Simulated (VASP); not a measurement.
# NiH2Cl in VASP: further runs

NiH2Cl is run at these levels: PBE; tasks: single point, relaxation of cell and atoms.

Everything below comes from runs of VASP 6.6.1. Logs are shortened: lines on timing, memory, paths and dates and some standing lists are left out, and cuts for length are marked.

## Step 1: The cell of the first run

The structure is hexagonal, space group P6/mmm (No. 191). The conventional cell has a = 3.089 Å, b = 3.089 Å, c = 4.531 Å, α = 90.00°, β = 90.00°, γ = 120.00°. Within 2.4 Å of Ni (site symmetry 6/mmm) lie 6 H at 1.78 Å and 2 Cl at 2.27 Å. H (site symmetry -6m2) has 3 Ni at 1.78 Å and 3 H at 1.78 Å within 2.4 Å. Cl (site symmetry 6/mmm) has 2 Ni at 2.27 Å and 12 H at 2.88 Å and 6 Cl at 3.09 Å within 3.1 Å.

## Step 2: Single point, PBE

The input, INCAR:

```
SYSTEM = NiH2Cl
PREC = Accurate
ENCUT = 520
EDIFF = 1E-6
ISMEAR = 0
SIGMA = 0.2
LREAL = .False.
LASPH = .True.
NELM = 100
ALGO = Normal
ISIF = 2
LWAVE = .False.
LCHARG = .False.
GGA = PE
NBANDS = 29
```

The input, KPOINTS:

```
Automatic mesh
0
Gamma
  8 6 4
  0 0 0
```

The input, POSCAR:

```
NiH2Cl
1.0
   -1.5446535359      2.6754184043      0.0000000000
    0.0000000000      0.0000000000      4.5312963659
    4.6339606077      2.6754184043      0.0000000000
Ni H Cl
2 4 2
Direct
    0.5000000000      1.0000000000      0.5000000000
    0.0000000000      0.0000000000      0.0000000000
    0.5000000000      1.0000000000      0.1666666667
    0.0000000000      1.0000000000      0.6666666667
    0.0000000000      1.0000000000      0.3333333333
    0.5000000000      1.0000000000      0.8333333333
    0.5000000000      0.5000000000      0.5000000000
    1.0000000000      0.5000000000      0.0000000000
```

Potentials or basis: VASP PAW PBE potentials, release 64 (Ni, H, Cl).

Started as:

```console
> cat potpaw_PBE.64/Ni/POTCAR potpaw_PBE.64/H/POTCAR potpaw_PBE.64/Cl/POTCAR > POTCAR
> mpirun -np 1 vasp_std > vasp.out
```

OUTCAR:

```text
SYSTEM = NiH2Cl
   PREC = Accurate
   ENCUT = 520
   EDIFF = 1E-6
   ISMEAR = 0
   LREAL = .False.
   LASPH = .True.
   NELM = 100
   ISIF = 2
   GGA = PE

 ion  position               nearest neighbor table
   1  0.500  0.000  0.500-   3 1.78   6 1.78   5 1.78   4 1.78   4 1.78   5 1.78   7 2.27   7 2.27

   2  0.000  0.000  0.000-   4 1.78   5 1.78   6 1.78   3 1.78   3 1.78   6 1.78   8 2.27   8 2.27

   3  0.500  0.000  0.167-   1 1.78   2 1.78   2 1.78
   4  0.000  0.000  0.667-   2 1.78   1 1.78   1 1.78
   5  0.000  0.000  0.333-   2 1.78   1 1.78   1 1.78
   6  0.500  0.000  0.833-   1 1.78   2 1.78   2 1.78
   7  0.500  0.500  0.500-   1 2.27   1 2.27
   8  0.000  0.500  0.000-   2 2.27   2 2.27

  LATTYP: Found a simple orthorhombic cell.
 ALAT       =     3.0893070718
 B/A-ratio  =     1.4667678740
 C/A-ratio  =     1.7320508076

  Lattice vectors:

 A1 = (  -1.5446535359,   2.6754184043,   0.0000000000)
 A2 = (   0.0000000000,   0.0000000000,   4.5312963659)
 A3 = (   4.6339606077,   2.6754184043,   0.0000000000)

Analysis of symmetry for initial positions (statically):
=====================================================================
 Subroutine PRICEL returns following result:

  LATTYP: Found a hexagonal cell.
 ALAT       =     3.0893070718
 C/A-ratio  =     1.4667678740

  Lattice vectors:

 A1 = (   1.5446535359,   2.6754184043,   0.0000000000)
 A2 = (  -3.0893070718,   0.0000000000,   0.0000000000)
 A3 = (   0.0000000000,   0.0000000000,   4.5312963659)

   2 primitive cells build up your supercell.

 Routine SETGRP: Setting up the symmetry group for a
 simple orthorhombic supercell.

 Subroutine GETGRP returns: Found  8 space group operations
 (whereof  8 operations were pure point group operations)
 out of a pool of  8 trial point group operations.

The static configuration has the point symmetry D_2h.

Analysis of symmetry for dynamics (positions and initial velocities):
=====================================================================
 Subroutine PRICEL returns following result:

  LATTYP: Found a hexagonal cell.
 ALAT       =     3.0893070718
 C/A-ratio  =     1.4667678740

  Lattice vectors:

[... 117 lines left out ...]
   EDIFF  = 0.1E-05   stopping-criterion for ELM
   LREAL  =      F    real-space projection
   EDIFFG = 0.1E-04   stopping-criterion for IOM
   NSW    =      0    number of steps for IOM
   IBRION =     -1    ionic relax: 0-MD 1-quasi-New 2-CG
   NFREE  =      0    steps in history (QN), initial steepest desc. (CG)
   ISIF   =      2    stress and relaxation
   ISYM   =      2    0-nonsym 1-usesym 2-fastsym
   POTIM  = 0.5000    time-step for ionic-motion
   TEBEG  =    0.0;   TEEND  =   0.0 temperature during run
   PSTRESS=    0.0 pullay stress
   NELECT =      38.0000    total number of electrons
   NUPDOWN=      -1.0000    fix difference up-down
   EMIN   =  10.00;   EMAX   =-10.00  energy-range for DOS
   EFERMI =   0.00;   METHOD = LEGACY
   ISMEAR =     0;   SIGMA  =   0.20  broadening in eV -4-tet -1-fermi 0-gaus
   EFERMI_NEDOS =   21; number of points for ismear=-14 and -15
   IALGO  =     38    algorithm
   IMIX   =      4    mixing-type and parameters
     AMIX     =   0.40;   BMIX     =  1.00
     AMIX_MAG =   1.60;   BMIX_MAG =  1.00
  volume/ion in A,a.u.               =       9.36        63.18
  Fermi-wavevector in a.u.,A,eV,Ry     =   1.305673  2.467363 23.194952  1.704781
  Thomas-Fermi vector in A             =   2.436526
   LORBIT       =      0    0 simple, 1 ext, 2 COOP (PROOUT), +10 PAW based schemes
   GGA     = PE    functional components
   LHFCALC =     F    Hartree Fock is set to
   AEXX    =    0.0000 exact exchange contribution
   IVDW    =     0    specifies the selected vdW correction
   LEPSILON=     F    determine dielectric tensor
   LRPA    =     F    only Hartree local field effects (RPA)
 non-spin polarized calculation
 Gauss-broadening in eV      SIGMA  =   0.20
  energy-cutoff  :      520.00
  volume of cell :       74.90
 maximum number of plane-waves:      2045
 NGX is ok and might be reduce to    24
   NGX = 11   NGY = 17   NGZ = 19

 number of electron      38.0000008 magnetization

 Free energy of the ion-electron system (eV)
  ---------------------------------------------------
  ext. energy  EPLUGINS =         0.00000000
  ---------------------------------------------------
  free energy    TOTEN  =       -27.63513297 eV

  energy without entropy =      -27.56479551  energy(sigma->0) =      -27.59996424

 E-fermi :   4.6226     XC(G=0): -10.8467

 val. band max:        4.6103642282   @ k =   0.3750   0.5000   0.5000
 cond. band min:       4.6269443679   @ k =   0.0000   0.1667   0.0000
 fundamental gap:      0.0165801398
 Fermi energy:         4.6226378653

 k-point     1 :       0.0000    0.0000    0.0000
  band No.  band energies     occupation
      1     -11.2273      2.00000
      2      -9.9333      2.00000
      3      -4.3585      2.00000
      4      -1.8582      2.00000
      5      -0.6916      2.00000
      6      -0.4133      2.00000
[... 757 lines left out ...]
     28      15.2145      0.00000
     29      16.2621      0.00000

 [... further k-points ...]

------------------------ aborting loop because EDIFF is reached ----------------------------------------

  FORCE on cell =-STRESS in cart. coord.  units (eV):
  Direction    XX          YY          ZZ          XY          YZ          ZX
  --------------------------------------------------------------------------------------
  -------------------------------------------------------------------------------------
  Total       -0.5014741     -0.4013310      0.6890367     -0.0867265     -0.0000000      0.0000000
  in kB      -10.7263965     -8.5843629     14.7383102     -1.8550555     -0.0000000      0.0000000
  external PRESSURE =      -1.5241497 kB  Pullay stress =       0.0000000 kB

 VOLUME and BASIS-vectors are now :
 -----------------------------------------------------------------------------
  energy-cutoff  :      520.00
  volume of cell :       74.90
      direct lattice vectors                 reciprocal lattice vectors
    -1.544653536  2.675418404  0.000000000    -0.161848592  0.280329985  0.000000000
     0.000000000  0.000000000  4.531296366     0.000000000  0.000000000  0.220687397
     4.633960608  2.675418404  0.000000000     0.161848592  0.093443328  0.000000000

 POSITION                                       TOTAL-FORCE (eV/Angst)
 -----------------------------------------------------------------------------------
      1.54465      2.67542      0.00000        -0.000000     -0.000000      0.000000
      0.00000      0.00000      0.00000         0.000000     -0.000000      0.000000
      0.00000      1.78361      0.00000        -0.010975     -0.006336      0.000000
      3.08931      1.78361      0.00000        -0.010975     -0.006336      0.000000
      1.54465      0.89181      0.00000         0.010975      0.006336      0.000000
      3.08931      3.56722      0.00000         0.010975      0.006336      0.000000
      1.54465      2.67542      2.26565        -0.000000     -0.000000     -0.000000
      0.00000      0.00000      2.26565         0.000000     -0.000000      0.000000
 -----------------------------------------------------------------------------------
    total drift:                               -0.000000     -0.000000      0.000000

  FREE ENERGIE OF THE ION-ELECTRON SYSTEM (eV)
  ---------------------------------------------------
  free  energy   TOTEN  =       -27.6351329715 eV

  energy  without entropy=      -27.5647955085  energy(sigma->0) =      -27.59996424
```

OSZICAR:

```text
N       E                     dE             d eps       ncg     rms          rms(c)
DAV:   1     0.289486133458E+03    0.28949E+03   -0.16901E+04  3488   0.143E+03
DAV:   2     0.266540347488E+01   -0.28682E+03   -0.27011E+03  3584   0.326E+02
DAV:   3    -0.306228515992E+02   -0.33288E+02   -0.32186E+02  4045   0.118E+02
DAV:   4    -0.317259042605E+02   -0.11031E+01   -0.10973E+01  4283   0.215E+01
DAV:   5    -0.317554507594E+02   -0.29546E-01   -0.29538E-01  4708   0.363E+00    0.199E+01
DAV:   6    -0.357198904694E+02   -0.39644E+01   -0.38779E+01  4324   0.114E+02    0.310E+01
DAV:   7    -0.275614123978E+02    0.81585E+01   -0.23420E+01  4264   0.855E+01    0.436E+00
DAV:   8    -0.276373429124E+02   -0.75931E-01   -0.16885E+00  3971   0.813E+00    0.235E+00
DAV:   9    -0.276345566473E+02    0.27863E-02   -0.51656E-02  4920   0.218E+00    0.596E-01
DAV:  10    -0.276356704436E+02   -0.11138E-02   -0.95462E-03  5135   0.140E+00    0.303E-01
DAV:  11    -0.276351832130E+02    0.48723E-03   -0.24347E-03  4744   0.110E+00    0.133E-01
DAV:  12    -0.276351952747E+02   -0.12062E-04   -0.66079E-04  4675   0.543E-01    0.755E-02
DAV:  13    -0.276351284356E+02    0.66839E-04   -0.15109E-04  5326   0.228E-01    0.901E-03
DAV:  14    -0.276351324167E+02   -0.39811E-05   -0.39204E-05  3990   0.419E-02    0.853E-03
DAV:  15    -0.276351329715E+02   -0.55486E-06   -0.17272E-06  3212   0.179E-02
   1 F= -.27635133E+02 E0= -.27599964E+02  d E =-.703375E-01
```

stdout:

```text
POSCAR found type information on POSCAR NiH Cl
 POSCAR found :  3 types and       8 ions
 scaLAPACK will be used
 LDA part: xc-table for (Slater+PW92), standard interpolation
 POSCAR, INCAR and KPOINTS ok, starting setup
 FFT: planning ... GRIDC
 FFT: planning ... GRID_SOFT
 FFT: planning ... GRID
 WAVECAR not read
 entering main loop
```

It took 3.4 min on 1 thread of Intel Xeon 8259CL, shared host; peak memory 0.25 GiB.

Results:

- Free energy: -27.6351 eV
- Pressure: -0.2 GPa
- Largest force: 0.013 eV/Å
- Band gap on the k mesh: zero (bands 19 and 20 overlap by 2.86 eV)

Forces on the atoms (eV/Å):
```
Ni   0.000  0.000  0.000
Ni   0.000  0.000  0.000
H   -0.011 -0.006  0.000
H   -0.011 -0.006  0.000
H    0.011  0.006  0.000
H    0.011  0.006  0.000
Cl   0.000  0.000  0.000
Cl   0.000  0.000  0.000
```

Levels at points of the mesh, in eV from the Fermi level:
```tsv
k point	band 16	band 17	band 18	band 19	band 20	band 21	band 22	band 23	band 24	band 25
(0.00, 0.00, 0.00)	-1.25	-1.24	-0.92	-0.20	-0.20	1.44	4.11	7.69	7.86	9.19
(0.50, 0.00, 0.00)	-1.66	-1.27	-1.27	-0.78	-0.78	2.06	2.06	4.65	4.65	8.26
(0.00, 0.50, 0.00)	-0.47	-0.12	0.48	0.48	2.39	3.59	4.14	5.21	8.06	8.19
(0.50, 0.50, 0.00)	-0.99	-0.60	-0.60	0.36	0.36	1.60	1.60	7.48	7.48	9.37
(0.00, 0.00, 0.50)	-1.42	-0.93	-0.93	-0.73	-0.73	3.58	3.58	8.62	8.62	9.16
(0.50, 0.00, 0.50)	-1.43	-1.24	-1.24	-1.24	-1.24	1.44	1.44	7.69	7.69	7.86
(0.00, 0.50, 0.50)	-0.70	0.14	0.14	1.62	1.62	3.85	3.85	6.89	6.89	9.78
(0.50, 0.50, 0.50)	-1.14	-0.46	-0.46	-0.12	-0.12	3.58	3.58	8.06	8.06	8.19
```

Caveat: the run has no spin polarisation.

## Step 3: Single point, PBE

The input, INCAR:

```
PREC = Accurate
ENCUT = 520
EDIFF = 1E-6
ISMEAR = 0
SIGMA = 0.2
LREAL = F
LASPH = T
NELM = 60
ALGO = Normal
ISIF = 2
LWAVE = F
LCHARG = T
GGA = PE
LELF = T
LVHAR = T
NBANDS = 29
```

The input, KPOINTS:

```
regular mesh
0
Gamma
  8 6 4
```

The input, POSCAR:

```
NiH2Cl
1.0
   -1.5410547387      2.6916131902      0.0002269165
    0.0000574316      0.0002975199      4.5661748987
    4.5654366130      2.6585318554      0.0005829251
Ni H Cl
2 4 2
Direct
    0.4994278295      1.0000274830      0.5000618492
    0.0000064671      0.0000226857      0.0000450286
    0.4992154734      1.0000395273      0.1644866907
   -0.0009946552      0.9998523400      0.6644771026
    0.0011974730      0.9999238176      0.3352319409
    0.5014687167      1.0000985530      0.8352901593
    0.4997838068      0.5000238330      0.5002018345
    0.9998948886      0.5000117603      0.0002053943
```

Potentials or basis: VASP PAW PBE potentials, release 64 (Ni, H, Cl).

Started as:

```console
> cat potpaw_PBE.64/Ni/POTCAR potpaw_PBE.64/H/POTCAR potpaw_PBE.64/Cl/POTCAR > POTCAR
> mpirun -np 1 vasp_std > vasp.out
```

OUTCAR:

```text
PREC = Accurate
   ENCUT = 520
   EDIFF = 1E-6
   ISMEAR = 0
   LREAL = F
   LASPH = T
   NELM = 60
   ISIF = 2
   GGA = PE

 ion  position               nearest neighbor table
   1  0.499  0.000  0.500-   6 1.77   3 1.77   4 1.77   5 1.78   5 1.78   4 1.78   7 2.28   7 2.28
                             2 3.05   2 3.05   2 3.07   2 3.07
   2  0.000  0.000  0.000-   5 1.77   4 1.77   3 1.77   6 1.78   6 1.78   3 1.78   8 2.28   8 2.28
                             1 3.05   1 3.05   1 3.07   1 3.07
   3  0.499  0.000  0.164-   1 1.77   2 1.77   2 1.78
   4  0.999  1.000  0.664-   2 1.77   1 1.77   1 1.78
   5  0.001  1.000  0.335-   2 1.77   1 1.78   1 1.78
   6  0.501  0.000  0.835-   1 1.77   2 1.78   2 1.78
   7  0.500  0.500  0.500-   1 2.28   1 2.28
[... 986 lines left out ...]
  in kB        0.1244284     -3.3885288     -0.3419683      0.2960373     -0.0776968     -0.0298341
  external PRESSURE =      -1.2020229 kB  Pullay stress =       0.0000000 kB

 VOLUME and BASIS-vectors are now :
 -----------------------------------------------------------------------------
  energy-cutoff  :      520.00
  volume of cell :       74.82
      direct lattice vectors                 reciprocal lattice vectors
    -1.541054739  2.691613190  0.000226917    -0.162250710  0.278629478 -0.000016114
     0.000057432  0.000297520  4.566174899    -0.000012908 -0.000025853  0.219001688
     4.565436613  2.658531855  0.000582925     0.164269672  0.094050869 -0.000008194

 POSITION                                       TOTAL-FORCE (eV/Angst)
 -----------------------------------------------------------------------------------
      1.51336      2.67370      0.00053        -0.001651      0.002058     -0.000873
      0.00020      0.00014      0.00010        -0.000034      0.000499     -0.000401
     -0.01836      1.78099      0.00039        -0.004186     -0.004140     -0.000017
      1.49416      4.45577      4.56611        -0.004162     -0.003755      0.001175
      1.52869      0.89475      4.56602         0.006157      0.003871      0.000663
      3.04067      3.57041      0.00105         0.005976      0.002783     -0.000436
      1.51347      2.67518      2.28360        -0.000906     -0.000775     -0.000532
     -1.53993      2.69203      2.28337        -0.001194     -0.000541      0.000422
 -----------------------------------------------------------------------------------
    total drift:                               -0.000037      0.000145     -0.000025

  FREE ENERGIE OF THE ION-ELECTRON SYSTEM (eV)
  ---------------------------------------------------
  free  energy   TOTEN  =       -27.6404004282 eV

  energy  without entropy=      -27.5736826811  energy(sigma->0) =      -27.60704155
```

OSZICAR:

```text
N       E                     dE             d eps       ncg     rms          rms(c)
DAV:   1     0.289044498600E+03    0.28904E+03   -0.17026E+04  5800   0.143E+03
DAV:   2     0.228305307068E+01   -0.28676E+03   -0.26993E+03  6002   0.326E+02
DAV:   3    -0.306917987117E+02   -0.32975E+02   -0.32024E+02  6815   0.117E+02
DAV:   4    -0.317404399355E+02   -0.10486E+01   -0.10443E+01  7077   0.211E+01
DAV:   5    -0.317691527182E+02   -0.28713E-01   -0.28705E-01  7811   0.359E+00    0.199E+01
DAV:   6    -0.359520659940E+02   -0.41829E+01   -0.39047E+01  7196   0.115E+02    0.313E+01
DAV:   7    -0.275683988120E+02    0.83837E+01   -0.23828E+01  7211   0.853E+01    0.433E+00
DAV:   8    -0.276444329274E+02   -0.76034E-01   -0.17010E+00  6619   0.850E+00    0.235E+00
DAV:   9    -0.276400836376E+02    0.43493E-02   -0.51525E-02  8522   0.264E+00    0.592E-01
DAV:  10    -0.276468411678E+02   -0.67575E-02   -0.41344E-02  8457   0.408E+00    0.104E+00
DAV:  11    -0.276413521245E+02    0.54890E-02   -0.34766E-02  8235   0.360E+00    0.310E-01
DAV:  12    -0.276404037632E+02    0.94836E-03   -0.28189E-03  8067   0.113E+00    0.122E-01
DAV:  13    -0.276404304352E+02   -0.26672E-04   -0.62323E-04  7768   0.430E-01    0.640E-02
DAV:  14    -0.276403962729E+02    0.34162E-04   -0.10096E-04  8854   0.160E-01    0.170E-02
DAV:  15    -0.276404001404E+02   -0.38675E-05   -0.23038E-05  6680   0.310E-02    0.111E-02
DAV:  16    -0.276404004282E+02   -0.28775E-06   -0.10651E-06  4844   0.915E-03
   1 F= -.27640400E+02 E0= -.27607042E+02  d E =-.667177E-01
```

It took 6 min on 1 thread of Intel Xeon 8259CL, shared host; peak memory 0.31 GiB.

What came out:

* Free energy: -27.6404 eV
* Pressure: -0.1 GPa
* Largest force: 0.007 eV/Å
* Band gap on the k mesh: zero (bands 19 and 20 overlap by 2.74 eV)

Forces on the atoms (eV/Å):
```
Ni  -0.002  0.002 -0.001
Ni   0.000  0.000  0.000
H   -0.004 -0.004  0.000
H   -0.004 -0.004  0.001
H    0.006  0.004  0.001
H    0.006  0.003  0.000
Cl  -0.001 -0.001 -0.001
Cl  -0.001 -0.001  0.000
```

Stress tensor (GPa, compression positive):
```
 0.01  0.03  0.00
 0.03 -0.34 -0.01
 0.00 -0.01 -0.03
```

Levels at points of the mesh, in eV from the Fermi level:
```csv
k point,band 16,band 17,band 18,band 19,band 20,band 21,band 22,band 23,band 24,band 25
"(0.00, 0.00, 0.00)",-1.30,-1.23,-0.94,-0.18,-0.08,1.49,4.16,7.69,7.85,9.06
"(0.50, 0.00, 0.00)",-1.65,-1.28,-1.28,-0.80,-0.80,2.10,2.10,4.61,4.62,8.21
"(0.00, 0.50, 0.00)",-0.43,-0.19,0.46,0.53,2.29,3.51,4.18,5.06,7.97,8.05
"(0.50, 0.50, 0.00)",-1.01,-0.65,-0.65,0.35,0.35,1.65,1.66,7.39,7.39,9.20
"(0.00, 0.00, 0.50)",-1.41,-0.94,-0.94,-0.75,-0.75,3.69,3.69,8.58,8.58,9.24
"(0.50, 0.00, 0.50)",-1.43,-1.24,-1.23,-1.17,-1.10,1.40,1.44,7.60,7.63,7.94
"(0.00, 0.50, 0.50)",-0.73,0.09,0.09,1.64,1.64,3.88,3.88,6.76,6.76,9.77
"(0.50, 0.50, 0.50)",-1.18,-0.48,-0.45,-0.13,-0.09,3.57,3.59,8.08,8.14,8.31
```

Caveat: the run has no spin polarisation. Spin polarisation is off, so any magnetic state and its effect on volume and gap are missing.

(Continued in part 2 of 2.)

The gap in the log of VASP goes by the Fermi energy; the results here count the filled bands.